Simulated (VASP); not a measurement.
# WSe2 in VASP: further runs

Runs on WSe2. Level: PBE+D3(BJ). Tasks: single point.

Program: VASP 6.6.1. These are calculated values, not measurements. Logs are shortened: lines on timing, memory, paths and dates and some standing lists are left out, and cuts for length are marked.

## (1) The cell of the first run

The cell holds a slab with vacuum, 6 atoms: a = 3.244 Å, b = 3.244 Å, c = 24.457 Å, α = 90.00°, β = 90.00°, γ = 120.00°.

## (2) Single point, PBE+D3(BJ)

INCAR reads:

```
SYSTEM = WSe2
ALGO = Normal
DIPOL = 0.5 0.5 0.384
EDIFF = 1E-6
ENCUT = 400
GGA = PE
GGA_COMPAT = .False.
IDIPOL = 3
ISIF = 2
ISMEAR = 0
IVDW = 12
LASPH = .True.
LCHARG = .True.
LDIPOL = .True.
LELF = .True.
LREAL = .False.
LVACPOTAV = .True.
LVHAR = .True.
LWAVE = .False.
NBANDS = 35
NELM = 120
NELMDL = -8
PREC = Accurate
SIGMA = 0.1
```

KPOINTS reads:

```
k-points
0
Gamma
  12 12 1
  0 0 0
```

POSCAR reads:

```
WSe2
1.0
    3.2437930916      0.0000000000      0.0000000000
   -1.6218965458      2.8092072219      0.0000000000
    0.0000000000      0.0000000000     24.4567227033
W Se
2 4
Direct
    0.0000000000      0.0000000000      0.2551110691
   -0.3333333333      0.3333333333      0.5122330649
    0.3333333333      0.6666666667      0.3262236502
    0.6666666667      0.3333333333      0.1839984880
    0.0000000000      1.0000000000      0.5833456460
    0.3333333333      0.6666666667      0.4411204838
```

Potentials or basis: VASP PAW PBE potentials, release 64 (W_sv, Se).

Run with:

```sh
cat potpaw_PBE.64/W_sv/POTCAR potpaw_PBE.64/Se/POTCAR > POTCAR
mpirun -np 1 vasp_std > vasp.out
```

OUTCAR:

```text
SYSTEM = WSe2
   EDIFF = 1E-6
   ENCUT = 400
   GGA = PE
   ISIF = 2
   ISMEAR = 0
   IVDW = 12
   LASPH = .True.
   LREAL = .False.
   NELM = 120
   NELMDL = -8
   PREC = Accurate
 IVDW          = 12

 ion  position               nearest neighbor table
   1  0.000  0.000  0.255-   3 2.56   4 2.56   3 2.56   4 2.56   3 2.56   4 2.56
   2  0.667  0.333  0.512-   6 2.56   5 2.56   6 2.56   5 2.56   5 2.56   6 2.56
   3  0.333  0.667  0.326-   1 2.56   1 2.56   1 2.56
   4  0.667  0.333  0.184-   1 2.56   1 2.56   1 2.56
   5  0.000  0.000  0.583-   2 2.56   2 2.56   2 2.56
   6  0.333  0.667  0.441-   2 2.56   2 2.56   2 2.56

  LATTYP: Found a hexagonal cell.
 ALAT       =     3.2437930916
 C/A-ratio  =     7.5395446049

  Lattice vectors:

 A1 = (   3.2437930916,   0.0000000000,   0.0000000000)
 A2 = (  -1.6218965458,   2.8092072219,   0.0000000000)
 A3 = (   0.0000000000,   0.0000000000,  24.4567227033)

Analysis of symmetry for initial positions (statically):
=====================================================================
 Subroutine PRICEL returns:
 Original cell was already a primitive cell.

 Routine SETGRP: Setting up the symmetry group for a
 hexagonal supercell.

 Subroutine GETGRP returns: Found 12 space group operations
 (whereof  6 operations were pure point group operations)
 out of a pool of 24 trial point group operations.

The static configuration has the point symmetry C_3v.
 The point group associated with its full space group is D_3d.

Analysis of symmetry for dynamics (positions and initial velocities):
=====================================================================
 Subroutine PRICEL returns:
 Original cell was already a primitive cell.

 Routine SETGRP: Setting up the symmetry group for a
 hexagonal supercell.

 Subroutine GETGRP returns: Found 12 space group operations
 (whereof  6 operations were pure point group operations)
 out of a pool of 24 trial point group operations.

The dynamic configuration has the point symmetry C_3v.
 The point group associated with its full space group is D_3d.

 Subroutine INISYM returns: Found 12 space group operations
 (whereof  6 operations are pure point group operations),
 and found     1 'primitive' translations

----------------------------------------------------------------------------------------

                                     Primitive cell

  volume of cell :     222.8616

[... 97 lines left out ...]
   ISYM   =      2    0-nonsym 1-usesym 2-fastsym
   POTIM  = 0.5000    time-step for ionic-motion
   TEBEG  =    0.0;   TEEND  =   0.0 temperature during run
   PSTRESS=    0.0 pullay stress
   NELECT =      52.0000    total number of electrons
   NUPDOWN=      -1.0000    fix difference up-down
   EMIN   =  10.00;   EMAX   =-10.00  energy-range for DOS
   EFERMI =   0.00;   METHOD = LEGACY
   ISMEAR =     0;   SIGMA  =   0.10  broadening in eV -4-tet -1-fermi 0-gaus
   EFERMI_NEDOS =   21; number of points for ismear=-14 and -15
   IALGO  =     38    algorithm
   IMIX   =      4    mixing-type and parameters
     AMIX     =   0.40;   BMIX     =  1.00
     AMIX_MAG =   1.60;   BMIX_MAG =  1.00
  volume/ion in A,a.u.               =      37.14       250.66
  Fermi-wavevector in a.u.,A,eV,Ry     =   1.007854  1.904568 13.820381  1.015769
  Thomas-Fermi vector in A             =   2.140685
   LORBIT       =      0    0 simple, 1 ext, 2 COOP (PROOUT), +10 PAW based schemes
   GGA     = PE    functional components
   LHFCALC =     F    Hartree Fock is set to
   AEXX    =    0.0000 exact exchange contribution
   IVDW    =    12    specifies the selected vdW correction
   LEPSILON=     F    determine dielectric tensor
   LRPA    =     F    only Hartree local field effects (RPA)
 non-spin polarized calculation
 Gauss-broadening in eV      SIGMA  =   0.10
  energy-cutoff  :      400.00
  volume of cell :      222.86
 maximum number of plane-waves:      4073
 NGX is ok and might be reduce to    24
   NGX = 11   NGY = 11   NGZ = 79

 dipolmoment           0.000000      0.000000      0.000026 electrons x Angstroem

 number of electron      52.0000005 magnetization

 dipolmoment           0.000000      0.000000     -0.000001 electrons x Angstroem

 Free energy of the ion-electron system (eV)
  ---------------------------------------------------
  ext. energy  EPLUGINS =         0.00000000
  ---------------------------------------------------
  free energy    TOTEN  =       -41.17502787 eV

  energy without entropy =      -41.16204913  energy(sigma->0) =      -41.16853850

 E-fermi :   1.6665     XC(G=0):  -6.2356

 val. band max:        1.6257630553   @ k =   0.1667   0.1667   0.0000
 cond. band min:       1.7047941621   @ k =   0.2500   0.1667   0.0000
 fundamental gap:      0.0790311068
 Fermi energy:         1.6665265652

 k-point     1 :       0.0000    0.0000    0.0000
  band No.  band energies     occupation
      1     -73.0692      2.00000
      2     -73.0692      2.00000
      3     -37.2898      2.00000
      4     -37.2897      2.00000
      5     -37.1808      2.00000
      6     -37.1808      2.00000
[... 711 lines left out ...]
     34       5.7241      0.00000
     35       6.5766      0.00000

------------------------ aborting loop because EDIFF is reached ----------------------------------------

 Edisp (eV)   -2.50406

 E8    (eV) :    -1.1527

  FORCE on cell =-STRESS in cart. coord.  units (eV):
  Direction    XX          YY          ZZ          XY          YZ          ZX
  --------------------------------------------------------------------------------------
  -------------------------------------------------------------------------------------
  Total       0.46454     0.46454     3.74096    -0.00000     0.00000     0.00000
  in kB       3.33966     3.33966    26.89417    -0.00000     0.00000     0.00000
  external pressure =       11.19 kB  Pullay stress =        0.00 kB

 VOLUME and BASIS-vectors are now :
 -----------------------------------------------------------------------------
  energy-cutoff  :      400.00
  volume of cell :      222.86
      direct lattice vectors                 reciprocal lattice vectors
     3.243793092  0.000000000  0.000000000     0.308281068  0.177986158  0.000000000
    -1.621896546  2.809207222  0.000000000     0.000000000  0.355972316  0.000000000
     0.000000000  0.000000000 24.456722703     0.000000000  0.000000000  0.040888553

 POSITION                                       TOTAL-FORCE (eV/Angst)
 -----------------------------------------------------------------------------------
      0.00000      0.00000      6.23918         0.000000      0.000000     -0.101018
      1.62190      0.93640     12.52754        -0.000000     -0.000000      0.101018
     -0.00000      1.87280      7.97836         0.000000     -0.000000     -1.105036
      1.62190      0.93640      4.50000        -0.000000      0.000000     -0.007453
      0.00000      0.00000     14.26672         0.000000     -0.000000      0.007453
     -0.00000      1.87280     10.78836        -0.000000      0.000000      1.105036
 -----------------------------------------------------------------------------------
    total drift:                               -0.000000      0.000000      0.000171

  FREE ENERGIE OF THE ION-ELECTRON SYSTEM (eV)
  ---------------------------------------------------
  free  energy   TOTEN  =       -43.6790847034 eV

  energy  without entropy=      -43.6661059723  energy(sigma->0) =      -43.67259534

 vacuum level on the upper side and lower side of the slab         6.081         6.081
```

OSZICAR:

```text
N       E                     dE             d eps       ncg     rms          rms(c)
DAV:   1     0.403461522729E+03    0.40346E+03   -0.24629E+04  1618   0.107E+03
DAV:   2    -0.137512523893E+02   -0.41721E+03   -0.40477E+03  1625   0.302E+02
DAV:   3    -0.422400168271E+02   -0.28489E+02   -0.27961E+02  1673   0.754E+01
[... 17 lines left out ...]
DAV:  21    -0.411749679982E+02   -0.16768E-04   -0.74824E-07  1194   0.237E-03    0.249E-03
DAV:  22    -0.411750019291E+02   -0.33931E-04   -0.17637E-06  1159   0.380E-03    0.213E-03
DAV:  23    -0.411750192478E+02   -0.17319E-04   -0.99252E-07  1092   0.277E-03    0.148E-03
DAV:  24    -0.411750249818E+02   -0.57340E-05   -0.38462E-07  1081   0.157E-03    0.677E-04
DAV:  25    -0.411750274319E+02   -0.24501E-05   -0.13410E-07  1002   0.878E-04    0.289E-04
DAV:  26    -0.411750278655E+02   -0.43360E-06   -0.32290E-08   905   0.491E-04
   1 F= -.43679085E+02 E0= -.43672595E+02  d E =-.129787E-01
```

stdout:

```text
POSCAR found type information on POSCAR W Se
 POSCAR found :  2 types and       6 ions
 scaLAPACK will be used
 LDA part: xc-table for (Slater+PW92), standard interpolation
 POSCAR, INCAR and KPOINTS ok, starting setup
 FFT: planning ... GRIDC
 FFT: planning ... GRID_SOFT
 FFT: planning ... GRID
 WAVECAR not read
 entering main loop
 -----------------------------------------------------------------------------
|                                                                             |
|           W    W    AA    RRRRR   N    N  II  N    N   GGGG   !!!           |
|           W    W   A  A   R    R  NN   N  II  NN   N  G    G  !!!           |
|           W    W  A    A  R    R  N N  N  II  N N  N  G       !!!           |
|           W WW W  AAAAAA  RRRRR   N  N N  II  N  N N  G  GGG   !            |
|           WW  WW  A    A  R   R   N   NN  II  N   NN  G    G                |
|           W    W  A    A  R    R  N    N  II  N    N   GGGG   !!!           |
|                                                                             |
|     Did not find any points to average over, which means that no vacuum     |
|     field-free region was found. Please increase the size of  your cell     |
|     in the dimension of the dipole correction to obtain accurate            |
|     workfunction values.                                                    |
|                                                                             |
 -----------------------------------------------------------------------------
```

It took 5.1 min on 1 thread of Intel Xeon (Emerald Rapids), shared host; peak memory 0.34 GiB.

What came out:

```
Free energy                : -43.6791 eV
Largest force              : 1.105 eV/Å
Band gap on the k mesh     : zero (bands 26 and 27 overlap by 0.39 eV)
Dispersion energy per atom : -0.417 eV
```

Forces in eV/Å, atoms in the order of the input:
```
W    0.000  0.000 -0.101
W    0.000  0.000  0.101
Se   0.000  0.000 -1.105
Se   0.000  0.000 -0.007
Se   0.000  0.000  0.007
Se   0.000  0.000  1.105
```

Caveat: spin-orbit coupling is left out, which moves the levels of the heavy elements.

## (3) Single point, PBE+D3(BJ) (layers slid over each other)

INCAR reads:

```
SYSTEM = WSe2
  PREC = Accurate
  ENCUT = 400
  EDIFF = 1E-6
  ISMEAR = 0
  SIGMA = 0.1
  LREAL = .FALSE.
  LASPH = .TRUE.
  NELM = 120
  ALGO = Normal
  ISIF = 2
  LWAVE = .FALSE.
  LCHARG = .TRUE.
  LDIPOL = .TRUE.
  IDIPOL = 3
  DIPOL = 0.5 0.5 0.420
  GGA = PE
  IVDW = 12
  LELF = .TRUE.
  LVHAR = .TRUE.
  LVACPOTAV = .TRUE.
  NBANDS = 35
  GGA_COMPAT = .FALSE.
  NELMDL = -8
```

KPOINTS reads:

```
regular mesh
0
G
  12 12 1
  0 0 0
```

POSCAR reads:

```
WSe2
1.0
    3.2437930916      0.0000000000      0.0000000000
   -1.6218965458      2.8092072219      0.0000000000
    0.0000000000      0.0000000000     24.4567227033
W Se
2 4
Direct
    0.0000000000      0.0000000000      0.2551110691
    0.3333333333     -0.3333333333      0.5858324601
    0.3333333333      0.6666666667      0.3262236502
    0.6666666667      0.3333333333      0.1839984880
    0.6666666667      0.3333333333      0.6569450412
    1.0000000000      0.0000000000      0.5147198790
```

Potentials or basis: VASP PAW PBE potentials, release 64 (W_sv, Se).

Run with:

```sh
cat potpaw_PBE.64/W_sv/POTCAR potpaw_PBE.64/Se/POTCAR > POTCAR
mpirun -np 1 vasp_std > vasp.out
```

Run time: 3 min. Hardware: 1 thread of Intel Xeon 8481C, shared host; peak memory 0.34 GiB.

The run converged. Its results:

| Item | Value |
| --- | --- |
| Free energy | -43.8741 eV |
| Largest force | 0.117 eV/Å |
| Band gap on the k mesh | zero (bands 26 and 27 overlap by 0.38 eV) |
| Dispersion energy per atom | -0.367 eV |

Forces on the atoms (eV/Å):
```
W    0.000  0.000  0.024
W    0.000  0.000 -0.024
Se   0.000  0.000  0.117
Se   0.000  0.000 -0.039
Se   0.000  0.000  0.039
Se   0.000  0.000 -0.117
```

Levels at points of the mesh, in eV from the Fermi level:
```csv
k point,band 22,band 23,band 24,band 25,band 26,band 27,band 28,band 29,band 30,band 31
"(0.00, 0.00, 0.00)",-1.35,-0.58,-0.58,-0.58,-0.58,0.43,0.43,0.44,0.44,3.51
"(0.50, 0.00, 0.00)",-3.08,-2.40,-2.39,-1.32,-1.32,1.71,1.71,1.95,1.99,3.54
```

Caveat: the cell differs from its parent crystal (layers slid over each other); spin-orbit coupling is left out, which moves the levels of the heavy elements.

(Part 1 of 2 ends here.)

The gap in the log of VASP goes by the Fermi energy; the results here count the filled bands.